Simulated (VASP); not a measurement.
Set up this calculation in VASP 6.6.1, as the native input.

```yaml
Task: single point
Functional: PBEsol
Potentials_or_basis: VASP PAW PBE potentials, release 64 (I)
Cutoff: 520 eV
k_mesh: 7 × 7 × 3
Occupations: fermi-dirac, width 0.05 eV
Spin: no spin polarisation
Dipole_correction: no
Further_INCAR_settings: ALGO = Normal; EDIFF = 1e-07; NBANDS = 22
```

The structure of I lies in POSCAR:

```
I
1.0
    3.2544362388     -2.0919732530      0.0000000000
    3.2544362388      2.0919732530      0.0000000000
    0.0000000000      0.0000000000      9.3201441409
I
4
Direct
    0.6923195411      0.3076804589      0.3764436371
    0.1923195411      0.8076804589      0.1235563629
    0.3076804589      0.6923195411      0.6235563629
    0.8076804589      0.1923195411      0.8764436371
```

One way to write it, as run:

INCAR

```
SYSTEM = I
ALGO     = Normal         ! electronic algorithm
EDIFF    = 1E-7           ! SCF threshold, eV
ENCUT    = 520            ! plane-wave cutoff, eV
GGA      = PS             ! functional
ISIF     = 2              ! what is computed and relaxed
ISMEAR   = -1             ! smearing method
LASPH    = .True.         ! aspherical terms in the spheres
LCHARG   = .True.         ! write CHGCAR
LELF     = .True.         ! ELF
LREAL    = .False.        ! projectors in reciprocal space
LVHAR    = .True.       
LWAVE    = .False.        ! write WAVECAR
NBANDS   = 22             ! bands
NELM     = 60             ! most SCF steps
PREC     = Accurate       ! precision mode
SIGMA    = 0.05           ! smearing width, eV
```

KPOINTS

```
k-points
0
Gamma
  7 7 3
  0 0 0
```

Potentials or basis: VASP PAW PBE potentials, release 64 (I).

Launch:

```console
$ cat potpaw_PBE.64/I/POTCAR > POTCAR
$ mpirun -np 1 vasp_std > vasp.out
```

It gave:

```json
{
  "Pressure": "5.0 GPa",
  "Band gap on the k mesh": "0.48 eV (least direct gap 1.03 eV)"
}
```

Caveat: the cell stands under pressure; the PAW data sets were made with another functional, which shifts forces and pressure a little; spin-orbit coupling is left out, which moves the levels of the heavy elements.

It took 2.7 min on 1 thread of AMD EPYC 7571, on a shared host, peak memory 0.23 GiB.
